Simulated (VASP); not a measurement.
# SrCl2 (Fm-3m) in VASP: a series of runs, part 2 of 2

VASP 6.6.1. Earlier steps stand in the parts before.

## 4. Relaxation of the atoms, r2SCAN

This run uses another cell than the first one, of 29.09 Å³/atom.

File POSCAR:

```
SrCl2
1.0
    0.0000000000      3.5206812200      3.5206812200
    3.5206812200      0.0000000000      3.5206812200
    3.5206812200      3.5206812200      0.0000000000
Sr Cl
1 2
Direct
    0.0000000000      0.0000000000      0.0000000000
    0.2500000000      0.2500000000      0.2500000000
    0.7500000000      0.7500000000      0.7500000000
```

File INCAR.step1:

```
ALGO = Normal ; EDIFF = 1E-4
ENCUT = 520 ; GGA = PE
ISMEAR = -1 ; LASPH = True
LCHARG = False ; LREAL = False
LWAVE = True ; NELM = 100
PREC = Accurate ; SIGMA = 0.02
```

File INCAR.step2:

```
ALGO = Normal ; EDIFF = 1E-6
EDIFFG = -0.01 ; ENCUT = 520
IBRION = 2 ; ISIF = 2
ISMEAR = -1 ; ISTART = 1
LASPH = True ; LCHARG = False
LMIXTAU = True ; LREAL = False
LWAVE = False ; METAGGA = R2SCAN
NELM = 100 ; NSW = 50
PREC = Accurate ; SIGMA = 0.02
```

File KPOINTS:

```
k-points
0
Gamma
  8 8 8
```

Potentials or basis: VASP PAW PBE potentials, release 64 (Sr_sv, Cl).

Command:

```
$ cat potpaw_PBE.64/Sr_sv/POTCAR potpaw_PBE.64/Cl/POTCAR > POTCAR
$ cp INCAR.step1 INCAR
$ mpirun -np 1 vasp_std > vasp.out
$ cp INCAR.step2 INCAR
$ mpirun -np 1 vasp_std > vasp.out
```

OUTCAR:

```text
EDIFF = 1E-6
   EDIFFG = -0.01
   ENCUT = 520
   IBRION = 2
   ISIF = 2
   ISMEAR = -1
   ISTART = 1
   LASPH = True
   LREAL = False
   METAGGA = R2SCAN
   NELM = 100
   NSW = 50
   PREC = Accurate

 ion  position               nearest neighbor table
   1  0.000  0.000  0.000-   3 3.05   3 3.05   3 3.05   2 3.05   3 3.05   2 3.05   2 3.05   2 3.05

   2  0.250  0.250  0.250-   1 3.05   1 3.05   1 3.05   1 3.05
   3  0.750  0.750  0.750-   1 3.05   1 3.05   1 3.05   1 3.05

  LATTYP: Found a face centered cubic cell.
 ALAT       =     7.0413624400

  Lattice vectors:

 A1 = (   0.0000000000,   3.5206812200,   3.5206812200)
 A2 = (   3.5206812200,   0.0000000000,   3.5206812200)
 A3 = (   3.5206812200,   3.5206812200,   0.0000000000)

Analysis of symmetry for initial positions (statically):
=====================================================================
 Subroutine PRICEL returns:
 Original cell was already a primitive cell.

 Routine SETGRP: Setting up the symmetry group for a
 face centered cubic supercell.

 Subroutine GETGRP returns: Found 48 space group operations
 (whereof 48 operations were pure point group operations)
[... 171 lines left out ...]
 fundamental gap:      5.8638081775
 Fermi energy:         0.0122389286

 k-point     1 :       0.0000    0.0000    0.0000
  band No.  band energies     occupation
      1     -34.4433      2.00000
      2     -15.8015      2.00000
      3     -15.8015      2.00000
      4     -15.8015      2.00000
      5     -14.2015      2.00000
      6     -13.3827      2.00000
[... 433 lines left out ...]
      3     -15.9028      2.00000
      4     -15.8197      2.00000
      5     -13.6916      2.00000
      6     -13.5217      2.00000
[... 8 lines left out ...]
     15       7.6343      0.00000
     16       7.9064      0.00000

 [... further k-points ...]

------------------------ aborting loop because EDIFF is reached ----------------------------------------

  FORCE on cell =-STRESS in cart. coord.  units (eV):
  Direction    XX          YY          ZZ          XY          YZ          ZX
  --------------------------------------------------------------------------------------
  -------------------------------------------------------------------------------------
  Total       -0.3740219     -0.3740219     -0.3740219      0.0000000      0.0000000     -0.0000000
  in kB       -6.8659002     -6.8659002     -6.8659002      0.0000000      0.0000000     -0.0000000
  external PRESSURE =      -6.8659002 kB  Pullay stress =       0.0000000 kB

 VOLUME and BASIS-vectors are now :
 -----------------------------------------------------------------------------
  energy-cutoff  :      520.00
  volume of cell :       87.28
      direct lattice vectors                 reciprocal lattice vectors
     0.000000000  3.520681220  3.520681220    -0.142017970  0.142017970  0.142017970
     3.520681220  0.000000000  3.520681220     0.142017970 -0.142017970  0.142017970
     3.520681220  3.520681220  0.000000000     0.142017970  0.142017970 -0.142017970

 POSITION                                       TOTAL-FORCE (eV/Angst)
 -----------------------------------------------------------------------------------
      0.00000      0.00000      0.00000         0.000000      0.000000      0.000000
      1.76034      1.76034      1.76034         0.000000      0.000000      0.000000
      5.28102      5.28102      5.28102        -0.000000     -0.000000     -0.000000
 -----------------------------------------------------------------------------------
    total drift:                               -0.000000     -0.000000      0.000000

  FREE ENERGIE OF THE ION-ELECTRON SYSTEM (eV)
  ---------------------------------------------------
  free  energy   TOTEN  =       -35.6942222000 eV

  energy  without entropy=      -35.6942222000  energy(sigma->0) =      -35.69422220

 reached required accuracy - stopping structural energy minimisation
```

OUTCAR.step1:

```text
EDIFF = 1E-4
   ENCUT = 520
   GGA = PE
   ISMEAR = -1
   LASPH = True
   LREAL = False
[... 680 lines left out ...]
      0.00000      0.00000      0.00000        -0.000000     -0.000000     -0.000000
      1.76034      1.76034      1.76034        -0.000000     -0.000000      0.000000
      5.28102      5.28102      5.28102         0.000000      0.000000     -0.000000
 -----------------------------------------------------------------------------------
    total drift:                               -0.000000     -0.000000      0.000000

  FREE ENERGIE OF THE ION-ELECTRON SYSTEM (eV)
  ---------------------------------------------------
  free  energy   TOTEN  =       -12.7913944208 eV

  energy  without entropy=      -12.7913944208  energy(sigma->0) =      -12.79139442
```

OSZICAR.step1:

```text
N       E                     dE             d eps       ncg     rms          rms(c)
DAV:   1     0.152973742267E+03    0.15297E+03   -0.11548E+04   928   0.133E+03
DAV:   2    -0.327252693188E+01   -0.15625E+03   -0.15266E+03  1248   0.246E+02
DAV:   3    -0.128243494556E+02   -0.95518E+01   -0.95435E+01  1360   0.658E+01
DAV:   4    -0.130752195020E+02   -0.25087E+00   -0.25081E+00  1528   0.847E+00
DAV:   5    -0.130786565553E+02   -0.34371E-02   -0.34370E-02  1376   0.839E-01    0.121E+01
DAV:   6    -0.127725709053E+02    0.30609E+00   -0.82291E-01  1256   0.519E+00    0.797E+00
DAV:   7    -0.127821876255E+02   -0.96167E-02   -0.44994E-01  1440   0.421E+00    0.213E+00
DAV:   8    -0.127884960338E+02   -0.63084E-02   -0.60890E-02  1160   0.150E+00    0.326E-01
DAV:   9    -0.127899387020E+02   -0.14427E-02   -0.26202E-03  1360   0.311E-01    0.120E-01
DAV:  10    -0.127913190691E+02   -0.13804E-02   -0.11743E-03  1048   0.230E-01    0.305E-02
DAV:  11    -0.127913944208E+02   -0.75352E-04   -0.86336E-05  1160   0.567E-02
   1 F= -.12791394E+02 E0= -.12791394E+02  d E =-.436352E-12
```

It took 2.7 min on 1 thread of Intel Xeon Platinum 8259CL at 2.50GHz (Skylake/Cascade Lake), shared host; peak memory 0.27 GiB.

Results:

```yaml
Free_energy: -35.6942 eV
Pressure_after_relaxing: -0.7 GPa
Band_gap_on_the_k_mesh: 5.86 eV (least direct gap 6.00 eV)
```

Final structure:
```xyz
3
Lattice="0.0000 3.5207 3.5207 3.5207 0.0000 3.5207 3.5207 3.5207 0.0000" Properties=species:S:1:pos:R:3 pbc="T T T"
Sr    0.0000    0.0000    0.0000
Cl    1.7603    1.7603    1.7603
Cl    5.2810    5.2810    5.2810
```

Caveat: the relaxation stopped at its first step, so nothing moved; the PAW data sets were made with another functional, which shifts forces and pressure a little. A k mesh can miss the band edges.

## 5. The runs side by side

```tsv
cell	gap on the mesh (eV)	pressure (GPa)
atoms relaxed from a = 5.043 Å, angles 60.0°, 3 atoms	5.72	-1.9
atoms relaxed from a = 4.879 Å, angles 60.0°, 3 atoms	5.97	1.7
atoms relaxed from a = 4.979 Å, angles 60.0°, 3 atoms	5.86	-0.7
```

Alike in all rows: task relaxation of the atoms; level r2SCAN; potentials or basis VASP PAW PBE potentials, release 64 (Sr_sv, Cl); no spin polarisation; k mesh 8 × 8 × 8; cutoff (eV) 520; smearing fermi-dirac 0.02 eV.

Caveats: the relaxation stopped at its first step, so nothing moved; the PAW data sets were made with another functional, which shifts forces and pressure a little.

Absolute energies hang on the potentials; compare differences alone.
